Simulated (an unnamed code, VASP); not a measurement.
## Ta2N in VASP and in the unnamed code

```
CELL_PARAMETERS angstrom
3.07826 -0.10774 0.00000
-1.63243 2.71972 0.00000
0.00000 0.00000 4.90835
ATOMIC_POSITIONS crystal
Ta 0.66667 0.33333 0.74637
Ta 0.33333 0.66667 0.25363
N 0.00000 0.00000 0.00000
```

Change from the starting cell: engineering shear strain xy -0.0700, normal strain along z +0.0175.

Alike in both runs: task single point; functional PBEsol; k mesh 15 × 15 × 8; occupations gaussian, width 0.15 eV; no spin polarisation.

```csv
,VASP,unnamed code
version,VASP 6.6.1,unnamed code
potentials or method,"VASP PAW PBE potentials, release 64 (Ta_pv, N)","scalar-relativistic, plane waves, PAW"
plane-wave cutoff (eV),520,520
valence electrons in the cell,27,31
```

|  | VASP | unnamed code | unnamed code less VASP |
| --- | --- | --- | --- |
| gap on the k mesh at the Fermi level (eV) | none | none | - |
| pressure (GPa) | -3.2 | -3.8 | -0.58 |
| traceless stress, the component that is largest in VASP (GPa) | 10.51 | 10.47 | -0.043 |
| rms of the force components (eV/Å) | 0.109 | 0.087 | -0.0221 |

VASP's potentials were made for PBE, not for PBEsol, and the unnamed code warns of the same on its side. Atom by atom the forces differ by 0.024 eV/Å (rms over components). A gap of «none» marks a metal or a gap that the smearing closes. With one functional, cell and mesh, what is left measures potentials, basis and numerics. VASP's potentials hold 27 valence electrons a cell and the unnamed code's 31, so a difference there can come from the potentials and not from the codes.

Neither program's run includes spin-orbit coupling.

Cost of the runs:

- unnamed code: 14 s of wall time on 2 threads of an Intel Xeon 6975P-C (Granite Rapids), started by `dft run input.yaml --threads 2 --pin off --max-ram 4096MiB --backend cpu --events-out ev --progress --plain --runs-dir out`.

Each run was timed once on a host shared with other jobs, which can slow it. A time includes anything else that the run computed. The unnamed code was a development build. These times show the scale of the cost.
